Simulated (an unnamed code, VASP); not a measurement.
**K2CrHF6: VASP beside the unnamed code**

```
Cr F K H
1.0
     0.00000    4.01611    4.01611
     4.01611    0.00000    4.01611
     4.01611    4.01611    0.00000
Cr F K H
1 6 2 1
Direct
  0.00000 0.00000 0.00000
  0.77070 0.22930 0.22930
  0.22930 0.77070 0.22930
  0.22930 0.77070 0.77070
  0.77070 0.22930 0.77070
  0.22930 0.22930 0.77070
  0.77070 0.77070 0.22930
  0.25000 0.25000 0.25000
  0.75000 0.75000 0.75000
  0.50000 0.50000 0.50000
```

Alike in both runs: task single point; functional r2SCAN; k mesh 7 × 7 × 7; no spin polarisation.

|  | VASP | unnamed code |
| --- | --- | --- |
| version | VASP 6.6.1 | unnamed code |
| potentials or method | VASP PAW PBE potentials, release 64 (Cr_pv, F, K_sv, H) | PAW plane waves |
| plane-wave cutoff (eV) | 520 | 500 |
| occupations | fermi-dirac, width 0.1 eV | fermi-dirac |
| valence electrons in the cell | 73 | 75 |

```csv
,VASP,unnamed code,unnamed code less VASP
pressure (GPa),1.2,0.8,-0.42
rms of the force components (eV/Å),0.182,0.110,-0.0715
```

VASP's potentials were made for PBE, not for r2SCAN. Atom by atom the forces differ by 0.071 eV/Å (rms over components). VASP's potentials hold 73 valence electrons a cell and the unnamed code's 75, so a difference there can come from the potentials and not from the codes.
